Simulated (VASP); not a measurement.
Write the native input for VASP 6.6.1 that does the following.

- Task: single point
- Functional: r2SCAN
- Potentials or basis: VASP PAW PBE potentials, release 64 (Pd, Al)
- Cutoff: 550 eV
- k mesh: 7 × 7 × 7
- Occupations: fermi-dirac, width 0.05 eV
- Spin: no spin polarisation
- Dipole correction: no
- Further INCAR settings: ALGO = Normal; EDIFF = 1e-06; NBANDS = 18

Al3Pd:

```
CELL_PARAMETERS angstrom
3.94691 0.00000 0.00000
0.00000 3.94691 0.00000
0.00000 0.00000 3.94691
ATOMIC_POSITIONS crystal
Pd 0.00000 0.00000 0.00000
Al 0.50000 0.50000 0.00000
Al 0.50000 0.00000 0.50000
Al 0.00000 0.50000 0.50000
```

The input as run:

POSCAR

```
Al3Pd
1.0
    3.9469100000      0.0000000000      0.0000000000
    0.0000000000      3.9469100000      0.0000000000
    0.0000000000      0.0000000000      3.9469100000
Pd Al
1 3
Direct
    0.0000000000      0.0000000000      0.0000000000
    0.5000000000      0.5000000000      0.0000000000
    0.5000000000      0.0000000000      0.5000000000
    0.0000000000      0.5000000000      0.5000000000
```

INCAR.step1

```
SYSTEM = Al3Pd
PREC = Accurate
ENCUT = 550
ISMEAR = -1
SIGMA = 0.05
LREAL = .False.
LASPH = .True.
NELM = 120
NBANDS = 18
GGA = PE
ALGO = Normal
EDIFF = 1E-5
LWAVE = .True.
LCHARG = .False.
GGA_COMPAT = .False.
```

INCAR.step2

```
SYSTEM = Al3Pd
PREC = Accurate
ENCUT = 550
EDIFF = 1E-6
ISMEAR = -1
SIGMA = 0.05
LREAL = .False.
LASPH = .True.
NELM = 120
ALGO = Normal
ISIF = 2
LWAVE = .False.
LCHARG = .False.
METAGGA = R2SCAN
LMIXTAU = .True.
NBANDS = 18
ISTART = 1
GGA_COMPAT = .False.
```

KPOINTS

```
Automatic mesh
0
Gamma
  7 7 7
  0 0 0
```

Potentials or basis: VASP PAW PBE potentials, release 64 (Pd, Al).

Run with:

```bash
$ cat potpaw_PBE.64/Pd/POTCAR potpaw_PBE.64/Al/POTCAR > POTCAR
$ cp INCAR.step1 INCAR
$ mpirun -np 1 vasp_std > vasp.out
$ cp INCAR.step2 INCAR
$ mpirun -np 1 vasp_std > vasp.out
```

It gave:

```
Pressure               : -2.1 GPa
Band gap on the k mesh : zero (an odd number of electrons rules out a gap without spin polarisation)
```

Caveat: the PAW data sets were made with another functional, which shifts forces and pressure a little.

Wall time 56 s on 1 thread of Intel Xeon 8481C, with other jobs on the host, peak memory 0.18 GiB.
